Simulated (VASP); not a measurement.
# ZrH3 (Im-3m) in VASP: further runs

ZrH3 is run at these levels: PBE; tasks: relaxation of cell and atoms, single point.

Program: VASP 6.6.1. These are calculated values, not measurements. Logs are shortened: lines on timing, memory, paths and dates and some standing lists are left out, and cuts for length are marked.

**1. The cell of the first run**

It takes space group Im-3m (No. 229, cubic). The conventional cell has a = 4.408 Å, b = 4.408 Å, c = 4.408 Å, α = 90.00°, β = 90.00°, γ = 90.00°. Within 2.9 Å of Zr (site symmetry m-3m) lie 6 H at 2.20 Å. Within 2.9 Å of H (site symmetry 4/mmm) lie 2 Zr at 2.20 Å and 4 H at 2.20 Å.

The cell was generated, and may not be a known phase.

**2. Relaxation of cell and atoms, PBE**

Contents of INCAR:

```
SYSTEM = ZrH3
PREC = Accurate
ENCUT = 500
EDIFF = 1E-7
ISMEAR = 0
SIGMA = 0.1
LREAL = .False.
LASPH = .True.
NELM = 120
ALGO = Normal
ISIF = 3
LWAVE = .False.
LCHARG = .False.
GGA = PE
IBRION = 2
NSW = 90
EDIFFG = -0.04
GGA_COMPAT = .False.
NELMIN = 4
```

Contents of KPOINTS:

```
regular mesh
0
Gamma
  6 6 6
  0 0 0
```

Contents of POSCAR:

```
ZrH3
1.0
   -2.2040544100      2.2040544100      2.2040544100
    2.2040544100     -2.2040544100      2.2040544100
    2.2040544100      2.2040544100     -2.2040544100
Zr H
1 3
Direct
    0.0000000000      0.0000000000      0.0000000000
    0.0000000000      0.5000000000      0.5000000000
    0.5000000000      0.0000000000      0.5000000000
    0.5000000000      0.5000000000      0.0000000000
```

Potentials or basis: VASP PAW PBE potentials, release 64 (Zr_sv, H).

The run is started by

```
$ cat potpaw_PBE.64/Zr_sv/POTCAR potpaw_PBE.64/H/POTCAR > POTCAR
$ mpirun -np 1 vasp_std > vasp.out
```

OUTCAR:

```text
SYSTEM = ZrH3
   PREC = Accurate
   ENCUT = 500
   EDIFF = 1E-7
   ISMEAR = 0
   LREAL = .False.
   LASPH = .True.
   NELM = 120
   ISIF = 3
   GGA = PE
   IBRION = 2
   NSW = 90
   EDIFFG = -0.04
   NELMIN = 4

 ion  position               nearest neighbor table
   1  0.000  0.000  0.000-   2 2.20   3 2.20   4 2.20   2 2.20   3 2.20   4 2.20
   2  0.000  0.500  0.500-   1 2.20   1 2.20
   3  0.500  0.000  0.500-   1 2.20   1 2.20
   4  0.500  0.500  0.000-   1 2.20   1 2.20

  LATTYP: Found a body centered cubic cell.
 ALAT       =     4.4081088200

  Lattice vectors:

 A1 = (  -2.2040544100,   2.2040544100,   2.2040544100)
 A2 = (   2.2040544100,  -2.2040544100,   2.2040544100)
 A3 = (   2.2040544100,   2.2040544100,  -2.2040544100)

Analysis of symmetry for initial positions (statically):
=====================================================================
 Subroutine PRICEL returns:
 Original cell was already a primitive cell.

 Routine SETGRP: Setting up the symmetry group for a
 body centered cubic supercell.

 Subroutine GETGRP returns: Found 48 space group operations
 (whereof 48 operations were pure point group operations)
 out of a pool of 48 trial point group operations.

The static configuration has the point symmetry O_h .

Analysis of symmetry for dynamics (positions and initial velocities):
=====================================================================
 Subroutine PRICEL returns:
 Original cell was already a primitive cell.

 Routine SETGRP: Setting up the symmetry group for a
 body centered cubic supercell.

 Subroutine GETGRP returns: Found 48 space group operations
 (whereof 48 operations were pure point group operations)
 out of a pool of 48 trial point group operations.

The dynamic configuration has the point symmetry O_h .

 Subroutine INISYM returns: Found 48 space group operations
 (whereof 48 operations are pure point group operations),
 and found     1 'primitive' translations

----------------------------------------------------------------------------------------

                                     Primitive cell

  volume of cell :      42.8279

  direct lattice vectors                    reciprocal lattice vectors
    -2.204054410  2.204054410  2.204054410     0.000000000  0.226854654  0.226854654
     2.204054410 -2.204054410  2.204054410     0.226854654  0.000000000  0.226854654
     2.204054410  2.204054410 -2.204054410     0.226854654  0.226854654  0.000000000

  length of vectors
     3.817534221  3.817534221  3.817534221     0.320820928  0.320820928  0.320820928

  position of ions in fractional coordinates (direct lattice)
     0.000000000  0.000000000  0.000000000
     0.000000000  0.500000000  0.500000000
     0.500000000  0.000000000  0.500000000
     0.500000000  0.500000000  0.000000000

  ion indices of the primitive-cell ions
   primitive index   ion index
                 1           1
                 2           2
                 3           3
                 4           4

----------------------------------------------------------------------------------------

 KPOINTS: regular mesh

Automatic generation of k-mesh.
 Grid dimensions read from file:
 generate k-points for:    6    6    6

 Generating k-lattice:

  Cartesian coordinates                     Fractional coordinates (reciprocal lattice)
     0.000000000  0.037809109  0.037809109     0.166666667  0.000000000  0.000000000
     0.037809109  0.000000000  0.037809109     0.000000000  0.166666667  0.000000000
     0.037809109  0.037809109  0.000000000     0.000000000  0.000000000  0.166666667

  Length of vectors
     0.053470155  0.053470155  0.053470155

  Shift w.r.t. Gamma in fractional coordinates (k-lattice)
     0.000000000  0.000000000  0.000000000

 Subroutine IBZKPT returns following result:
 ===========================================

 Found     16 irreducible k-points:

 Following reciprocal coordinates:
            Coordinates               Weight
  0.000000  0.000000  0.000000      1.000000
  0.166667  0.000000  0.000000     12.000000
  0.333333  0.000000  0.000000     12.000000
  0.500000  0.000000  0.000000      6.000000
  0.166667  0.166667  0.000000     24.000000
  0.333333  0.166667  0.000000     48.000000
[... 8 lines left out ...]
  0.500000  0.500000  0.333333     12.000000
  0.500000  0.500000  0.500000      1.000000
   k-points           NKPTS =     16   k-points in BZ     NKDIM =     16   number of bands    NBANDS=     11
   number of dos      NEDOS =    301   number of ions     NIONS =      4
   total plane-waves  NPLWV =  21952
   dimension x,y,z NGX =    28 NGY =   28 NGZ =   28
   dimension x,y,z NGXF=    56 NGYF=   56 NGZF=   56
   ions per type =               1   3
   NGX,Y,Z   is equivalent  to a cutoff of  12.19, 12.19, 12.19 a.u.
   NGXF,Y,Z  is equivalent  to a cutoff of  24.39, 24.39, 24.39 a.u.
 SYSTEM =  ZrH3
   PREC   = accura    normal or accurate (medium, high low for compatibility)
   ISTART =      0    job   : 0-new  1-cont  2-samecut
   ICHARG =      2    charge: 1-file 2-atom 10-const
   ISPIN  =      1    spin polarized calculation?
   LNONCOLLINEAR =      F non collinear calculations
   LSORBIT =      F    spin-orbit coupling
   LASPH  =      T    aspherical Exc in radial PAW
   ENCUT  =  500.0 eV  36.75 Ry    6.06 a.u.   6.96  6.96  6.96*2*pi/ulx,y,z
   NELM   =    120;   NELMIN=  4; NELMDL= -5     # of ELM steps
   EDIFF  = 0.1E-06   stopping-criterion for ELM
   LREAL  =      F    real-space projection
   EDIFFG = -.4E-01   stopping-criterion for IOM
   NSW    =     90    number of steps for IOM
   IBRION =      2    ionic relax: 0-MD 1-quasi-New 2-CG
   NFREE  =      1    steps in history (QN), initial steepest desc. (CG)
   ISIF   =      3    stress and relaxation
   ISYM   =      2    0-nonsym 1-usesym 2-fastsym
   POTIM  = 0.5000    time-step for ionic-motion
   TEBEG  =    0.0;   TEEND  =   0.0 temperature during run
   PSTRESS=    0.0 pullay stress
   NELECT =      15.0000    total number of electrons
   NUPDOWN=      -1.0000    fix difference up-down
   EMIN   =  10.00;   EMAX   =-10.00  energy-range for DOS
   EFERMI =   0.00;   METHOD = LEGACY
   ISMEAR =     0;   SIGMA  =   0.10  broadening in eV -4-tet -1-fermi 0-gaus
   EFERMI_NEDOS =   21; number of points for ismear=-14 and -15
   IALGO  =     38    algorithm
   IMIX   =      4    mixing-type and parameters
     AMIX     =   0.40;   BMIX     =  1.00
     AMIX_MAG =   1.60;   BMIX_MAG =  1.00
  volume/ion in A,a.u.               =      10.71        72.25
  Fermi-wavevector in a.u.,A,eV,Ry     =   1.153975  2.180696 18.118301  1.331658
  Thomas-Fermi vector in A             =   2.290615
   LORBIT       =      0    0 simple, 1 ext, 2 COOP (PROOUT), +10 PAW based schemes
   GGA     = PE    functional components
   LHFCALC =     F    Hartree Fock is set to
   AEXX    =    0.0000 exact exchange contribution
   IVDW    =     0    specifies the selected vdW correction
   LEPSILON=     F    determine dielectric tensor
   LRPA    =     F    only Hartree local field effects (RPA)
 conjugate gradient relaxation of ions
 non-spin polarized calculation
 Gauss-broadening in eV      SIGMA  =   0.10
  energy-cutoff  :      500.00
  volume of cell :       42.83
 maximum number of plane-waves:      1102
   NGX = 13   NGY = 13   NGZ = 13

--------------------------------------- Ionic step        1  -------------------------------------------

 number of electron      15.0000004 magnetization

 Free energy of the ion-electron system (eV)
  ---------------------------------------------------
  ext. energy  EPLUGINS =         0.00000000
  ---------------------------------------------------
  free energy    TOTEN  =       -17.12045448 eV

  energy without entropy =      -17.10750313  energy(sigma->0) =      -17.11397880

 E-fermi :   4.9112     XC(G=0):  -9.7297

 val. band max:        4.8356839914   @ k =  -0.1667   0.1667   0.1667
 cond. band min:       4.9599179657   @ k =   0.1667   0.0000   0.0000
 fundamental gap:      0.1242339742
 Fermi energy:         4.9112233008

 k-point     1 :       0.0000    0.0000    0.0000
  band No.  band energies     occupation
      1     -45.3673      2.00000
      2     -23.2493      2.00000
      3     -23.2493      2.00000
      4     -23.2493      2.00000
      5      -3.5044      2.00000
      6       2.5717      2.00000
      7       2.5717      2.00000
      8       4.9787      0.33982
      9       4.9787      0.33982
     10       4.9787      0.33982
     11      11.1849      0.00000

 k-point     2 :       0.1667    0.0000    0.0000
  band No.  band energies     occupation
      1     -45.3648      2.00000
      2     -23.2824      2.00000
      3     -23.2594      2.00000
      4     -23.2514      2.00000
      5      -3.0458      2.00000
      6       2.1302      2.00000
      7       2.7925      2.00000
      8       4.6854      1.99860
      9       4.9599      0.49105
     10       5.3851      0.00000
     11       9.5629      0.00000
[... 292 lines left out ...]
 POSITION                                       TOTAL-FORCE (eV/Angst)
 -----------------------------------------------------------------------------------
     -0.00000      0.00000      0.00000         0.000000      0.000000      0.000000
      2.01468      0.00000      0.00000         0.000000     -0.000000     -0.000000
      0.00000      2.01468      0.00000        -0.000000      0.000000      0.000000
      0.00000      0.00000      2.01468        -0.000000     -0.000000     -0.000000
 -----------------------------------------------------------------------------------
    total drift:                                0.000000     -0.000000     -0.000000

  FREE ENERGIE OF THE ION-ELECTRON SYSTEM (eV)
  ---------------------------------------------------
  free  energy   TOTEN  =       -17.8448535096 eV

  energy  without entropy=      -17.8360827769  energy(sigma->0) =      -17.84046814

--------------------------------------- Ionic step        4  -------------------------------------------

 number of electron      15.0000002 magnetization

 Free energy of the ion-electron system (eV)
  ---------------------------------------------------
  ext. energy  EPLUGINS =         0.00000000
  ---------------------------------------------------
  free energy    TOTEN  =       -17.84897869 eV

  energy without entropy =      -17.84024578  energy(sigma->0) =      -17.84461224

 E-fermi :   7.5915     XC(G=0): -10.9664

 val. band max:        7.4698628976   @ k =   0.1667   0.1667   0.0000
 cond. band min:       7.6327769428   @ k =   0.1667   0.0000   0.0000
 fundamental gap:      0.1629140452
 Fermi energy:         7.5914902559

 k-point     1 :       0.0000    0.0000    0.0000
  band No.  band energies     occupation
      1     -42.0061      2.00000
      2     -19.8663      2.00000
      3     -19.8663      2.00000
      4     -19.8663      2.00000
      5      -2.5802      2.00000
      6       4.7857      2.00000
      7       4.7857      2.00000
      8       7.6570      0.35451
      9       7.6570      0.35451
     10       7.6570      0.35450
     11      16.4616      0.00000

 k-point     2 :       0.1667    0.0000    0.0000
  band No.  band energies     occupation
      1     -41.9949      2.00000
      2     -19.9763      2.00000
      3     -19.8963      2.00000
      4     -19.8743      2.00000
      5      -1.9652      2.00000
      6       4.1382      2.00000
      7       5.0751      2.00000
      8       7.1761      2.00000
      9       7.6328      0.55930
     10       8.2681      0.00000
     11      14.1017      0.00000
[... 216 lines left out ...]
 POSITION                                       TOTAL-FORCE (eV/Angst)
 -----------------------------------------------------------------------------------
      1.99923     -1.99923      1.99923         0.000000     -0.000000     -0.000000
      1.99923      0.00000      0.00000        -0.000000      0.000000      0.000000
      0.00000      1.99923      0.00000        -0.000000      0.000000      0.000000
      1.99923      1.99923      0.00000        -0.000000      0.000000      0.000000
 -----------------------------------------------------------------------------------
    total drift:                                0.000000     -0.000000      0.000000

  FREE ENERGIE OF THE ION-ELECTRON SYSTEM (eV)
  ---------------------------------------------------
  free  energy   TOTEN  =       -17.8489786940 eV

  energy  without entropy=      -17.8402457848  energy(sigma->0) =      -17.84461224

 reached required accuracy - stopping structural energy minimisation
```

Wall time 35 s (1 thread of Intel Xeon (Emerald Rapids), shared host); peak memory 0.16 GiB.

Results:

```yaml
Free_energy: -17.8490 eV
Relaxed_volume: 7.99 Å³/atom
Relaxed_cell: a = 3.463 Å, b = 3.463 Å, c = 3.463 Å, α = 109.47°, β = 109.47°, γ = 109.47°
Space_group_after_relaxing_to_0.1_Å: Im-3m (No. 229)
Energy_gained_by_relaxing: 182.1 meV/atom
Ionic_steps: 4
Pressure_after_relaxing: 0.3 GPa
Band_gap_on_the_k_mesh: zero (an odd number of electrons rules out a gap without spin polarisation)
```

The path:
```csv
step,energy change (eV),largest force (eV/Å),pressure (GPa),volume (Å³)
1,0.0000,0.0000,-17.15,42.83
2,-0.5920,0.0000,-9.80,36.11
3,-0.7244,0.0000,-2.02,32.71
4,-0.7285,0.0000,0.29,31.96
```

Final structure:
```cif
data_structure
_symmetry_space_group_name_H-M 'P 1'
_symmetry_Int_Tables_number 1
_cell_length_a 3.4628
_cell_length_b 3.4628
_cell_length_c 3.4628
_cell_angle_alpha 109.471
_cell_angle_beta 109.471
_cell_angle_gamma 109.471
_cell_volume 31.96
loop_
_atom_site_label
_atom_site_type_symbol
_atom_site_fract_x
_atom_site_fract_y
_atom_site_fract_z
_atom_site_occupancy
Zr1 Zr 0.00000 0.00000 0.00000 1
H1 H 0.00000 0.50000 0.50000 1
H2 H 0.50000 0.00000 0.50000 1
H3 H 0.50000 0.50000 0.00000 1
```

Caveat: the volume moved by over 15 % at a fixed basis, so the end points are rough; an odd number of electrons without spin polarisation forces a metal; a magnetic or distorted state may lie lower.

**3. Relaxation of cell and atoms, PBE**

This run uses another cell than the first one, of 8.01 Å³/atom.

Contents of INCAR:

```
SYSTEM = ZrH3
PREC = Accurate
ENCUT = 500
EDIFF = 1E-7
ISMEAR = 0
SIGMA = 0.1
LREAL = .FALSE.
LASPH = .TRUE.
NELM = 120
ALGO = Normal
ISIF = 3
LWAVE = .FALSE.
LCHARG = .FALSE.
GGA = PE
IBRION = 2
NSW = 100
EDIFFG = -0.01
GGA_COMPAT = .FALSE.
NELMIN = 4
```

Contents of KPOINTS:

```
regular mesh
0
G
  16 16 16
  0 0 0
```

Contents of POSCAR:

```
ZrH3
1.0
   -2.0008606719      2.0008606719      2.0008606719
    2.0008606719     -2.0008606719      2.0008606719
    2.0008606719      2.0008606719     -2.0008606719
Zr H
1 3
Direct
    0.0000000000      0.0000000000      0.0000000000
    0.0000000000      0.5000000000      0.5000000000
    0.5000000000      0.0000000000      0.5000000000
    0.5000000000      0.5000000000      0.0000000000
```

Potentials or basis: VASP PAW PBE potentials, release 64 (Zr_sv, H).

The run is started by

```
$ cat potpaw_PBE.64/Zr_sv/POTCAR potpaw_PBE.64/H/POTCAR > POTCAR
$ mpirun -np 1 vasp_std > vasp.out
```

OUTCAR:

```text
SYSTEM = ZrH3
   PREC = Accurate
   ENCUT = 500
   EDIFF = 1E-7
   ISMEAR = 0
   LREAL = .FALSE.
   LASPH = .TRUE.
   NELM = 120
   ISIF = 3
   GGA = PE
   IBRION = 2
   NSW = 100
   EDIFFG = -0.01
   NELMIN = 4

 ion  position               nearest neighbor table
   1  0.000  0.000  0.000-   2 2.00   3 2.00   4 2.00   2 2.00   3 2.00   4 2.00
   2  0.000  0.500  0.500-   1 2.00   1 2.00
   3  0.500  0.000  0.500-   1 2.00   1 2.00
   4  0.500  0.500  0.000-   1 2.00   1 2.00

  LATTYP: Found a body centered cubic cell.
[... 530 lines left out ...]

 [... further k-points ...]
[... 5 lines left out ...]
  --------------------------------------------------------------------------------------
  -------------------------------------------------------------------------------------
  Total       -0.0310771     -0.0310771     -0.0310771      0.0000000     -0.0000000      0.0000000
  in kB       -1.5539617     -1.5539617     -1.5539617      0.0000000     -0.0000000      0.0000000
  external PRESSURE =      -1.5539617 kB  Pullay stress =       0.0000000 kB

 VOLUME and BASIS-vectors are now :
 -----------------------------------------------------------------------------
  energy-cutoff  :      500.00
  volume of cell :       32.04
      direct lattice vectors                 reciprocal lattice vectors
    -2.000860672  2.000860672  2.000860672     0.000000000  0.249892462  0.249892462
     2.000860672 -2.000860672  2.000860672     0.249892462  0.000000000  0.249892462
     2.000860672  2.000860672 -2.000860672     0.249892462  0.249892462  0.000000000

 POSITION                                       TOTAL-FORCE (eV/Angst)
 -----------------------------------------------------------------------------------
      0.00000      0.00000      0.00000         0.000000      0.000000     -0.000000
      2.00086      0.00000      0.00000        -0.000000     -0.000000      0.000000
      0.00000      2.00086      0.00000         0.000000     -0.000000      0.000000
      0.00000      0.00000      2.00086        -0.000000      0.000000     -0.000000
 -----------------------------------------------------------------------------------
    total drift:                                0.000000     -0.000000     -0.000000

  FREE ENERGIE OF THE ION-ELECTRON SYSTEM (eV)
  ---------------------------------------------------
  free  energy   TOTEN  =       -17.8239579678 eV

  energy  without entropy=      -17.8119559304  energy(sigma->0) =      -17.81795695

 reached required accuracy - stopping structural energy minimisation
```

OSZICAR:

```text
N       E                     dE             d eps       ncg     rms          rms(c)
DAV:   1     0.918494484896E+02    0.91849E+02   -0.77030E+03  3190   0.124E+03
DAV:   2    -0.153955245626E+02   -0.10724E+03   -0.10340E+03  3583   0.316E+02
DAV:   3    -0.197779852551E+02   -0.43825E+01   -0.42305E+01  4996   0.562E+01
DAV:   4    -0.199012865086E+02   -0.12330E+00   -0.12223E+00  4011   0.865E+00
DAV:   5    -0.199055485807E+02   -0.42621E-02   -0.42612E-02  4746   0.120E+00    0.151E+01
DAV:   6    -0.179769806550E+02    0.19286E+01   -0.34404E+00  3483   0.152E+01    0.511E+00
DAV:   7    -0.178273656973E+02    0.14961E+00   -0.10277E+00  4245   0.703E+00    0.116E+00
DAV:   8    -0.178254662936E+02    0.18994E-02   -0.10324E-01  3631   0.327E+00    0.114E+00
DAV:   9    -0.178255354783E+02   -0.69185E-04   -0.28323E-02  3608   0.138E+00    0.313E-01
DAV:  10    -0.178239989441E+02    0.15365E-02   -0.32216E-03  3565   0.433E-01    0.741E-02
DAV:  11    -0.178239590023E+02    0.39942E-04   -0.33452E-04  3922   0.147E-01    0.115E-02
DAV:  12    -0.178239594002E+02   -0.39794E-06   -0.86387E-06  4078   0.274E-02    0.723E-03
DAV:  13    -0.178239578924E+02    0.15078E-05   -0.18739E-06  3844   0.157E-02    0.106E-03
DAV:  14    -0.178239579678E+02   -0.75459E-07   -0.54015E-08  2008   0.261E-03
   1 F= -.17823958E+02 E0= -.17817957E+02  d E =-.178240E+02
```

It took 67 s on 1 thread of Intel Xeon 8481C, shared host; peak memory 0.2 GiB.

What came out:

```yaml
Free_energy: -17.8240 eV
Pressure_after_relaxing: -0.2 GPa
Band_gap_on_the_k_mesh: zero (an odd number of electrons rules out a gap without spin polarisation)
```

Final structure:
```cif
data_structure
_symmetry_space_group_name_H-M 'P 1'
_symmetry_Int_Tables_number 1
_cell_length_a 3.4656
_cell_length_b 3.4656
_cell_length_c 3.4656
_cell_angle_alpha 109.471
_cell_angle_beta 109.471
_cell_angle_gamma 109.471
_cell_volume 32.04
loop_
_atom_site_label
_atom_site_type_symbol
_atom_site_fract_x
_atom_site_fract_y
_atom_site_fract_z
_atom_site_occupancy
Zr1 Zr 0.00000 0.00000 0.00000 1
H1 H 0.00000 0.50000 0.50000 1
H2 H 0.50000 0.00000 0.50000 1
H3 H 0.50000 0.50000 0.00000 1
```

Levels at points of the mesh, in eV from the Fermi level:
| k point | band 3 | band 4 | band 5 | band 6 | band 7 | band 8 | band 9 | band 10 | band 11 |
| --- | --- | --- | --- | --- | --- | --- | --- | --- | --- |
| (0.00, 0.00, 0.00) | -27.41 | -27.41 | -10.10 | -2.74 | -2.74 | 0.12 | 0.12 | 0.12 | 8.28 |
| (0.50, 0.00, 0.00) | -27.53 | -27.44 | -6.67 | -5.77 | -1.42 | -0.59 | 0.65 | 1.62 | 3.65 |
| (0.50, 0.50, 0.50) | -27.66 | -27.66 | -7.36 | -7.36 | 0.86 | 3.20 | 3.20 | 3.31 | 3.31 |

Caveat: the relaxation stopped at its first step, so nothing moved; an odd number of electrons without spin polarisation forces a metal; a magnetic or distorted state may lie lower.

[end of part 1 of 2]

The gap in the log of VASP goes by the Fermi energy; the results here count the filled bands.